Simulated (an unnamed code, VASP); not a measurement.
# InGa3As4 in VASP and in the unnamed code

INCAR

```
SYSTEM = InGa3As4
  PREC = Accurate
  ENCUT = 520
  EDIFF = 1E-6
  ISMEAR = 0
  SIGMA = 0.1
  LREAL = .False.
  LASPH = .True.
  NELM = 80
  ALGO = Normal
  ISIF = 2
  LWAVE = .False.
  LCHARG = .False.
  GGA = PE
  NBANDS = 46
```

File KPOINTS:

```
Automatic mesh
0
Gamma
  4 4 2
  0 0 0
```

POSCAR

```
InGa3As4
1.0
    4.1340901000      0.0000000000      0.0000000000
    0.0000000000      4.1340901000      0.0000000000
    0.0000000000      0.0000000000     11.7605484000
In Ga As
1 3 4
Direct
    0.0000000000      0.0000000000      0.0000000000
    0.5000000000      0.5000000000      0.2590530000
    0.0000000000      0.0000000000      0.5000000000
    0.5000000000      0.5000000000      0.7409470000
    0.5000000000      0.0000000000      0.3795890000
    0.0000000000      0.5000000000      0.6204110000
    0.5000000000      0.0000000000      0.8602910000
    0.0000000000      0.5000000000      0.1397090000
```

Input for the unnamed code:

```yaml
crystal:
  lattice:
    - [4.1340901, 0.0, 0.0]
    - [0.0, 4.1340901, 0.0]
    - [0.0, 0.0, 11.7605484]
  atoms:
    - { symbol: In, position: [0.0, 0.0, 0.0] }
    - { symbol: Ga, position: [0.5, 0.5, 0.259053] }
    - { symbol: Ga, position: [0.0, 0.0, 0.5] }
    - { symbol: Ga, position: [0.5, 0.5, 0.740947] }
    - { symbol: As, position: [0.5, 0.0, 0.379589] }
    - { symbol: As, position: [0.0, 0.5, 0.620411] }
    - { symbol: As, position: [0.5, 0.0, 0.860291] }
    - { symbol: As, position: [0.0, 0.5, 0.139709] }
basis:
  ecutwfc: 420
kpoints:
  mp_grid: { grid: [4, 4, 2] }
hamiltonian:
  xc: pbe
scf:
  occupations: { method: gaussian, width: 0.1 }
  lower_state_search: "off"
output:
  forces: true
  stress: true
  eigenvalues: true
```

Alike in both runs: task single point; functional PBE; k mesh 4 × 4 × 2; occupations gaussian, width 0.1 eV; no spin polarisation.

```csv
,VASP,unnamed code
version,VASP 6.6.1,unnamed code
potentials or method,"VASP PAW PBE potentials, release 64 (In_d, Ga_d, As)","scalar-relativistic, plane waves, PAW"
plane-wave cutoff (eV),520,420
valence electrons in the cell,72,112
```

|  | VASP | unnamed code | unnamed code less VASP |
| --- | --- | --- | --- |
| gap on the k mesh at the Fermi level (eV) | none | none | - |
| pressure (GPa) | 0.4 | 0.3 | -0.15 |
| traceless stress, the component that is largest in VASP (GPa) | -0.54 | -0.53 | +0.003 |
| rms of the force components (eV/Å) | 0.006 | 0.009 | +0.0020 |

Atom by atom the forces differ by 0.002 eV/Å (rms over components). A gap of «none» marks a metal or a gap that the smearing closes. With one functional, cell and mesh, what is left measures potentials, basis and numerics. VASP's potentials hold 72 valence electrons a cell and the unnamed code's 112, so a difference there can come from the potentials and not from the codes.

The k mesh is coarse, so the values compare programs but aren't converged.

How long it took:

|  | VASP | unnamed code |
| --- | --- | --- |
| wall time | not given | 3 s |
| run on | 1 core | 4 threads |
| processor | Intel Xeon 6975P-C (Granite Rapids) | Arm Neoverse V2 |
| launch command | `mpirun -np 1 vasp_std > vasp.out` | `dft run input.yaml --threads 4 --pin off --max-ram 8192MiB --backend cpu --events-out ev --progress --plain --runs-dir out` |

Each time is that of a single run on a shared host, so it is rough. A time includes anything else that the run computed. The unnamed code was a development build. These times show the scale of the cost.
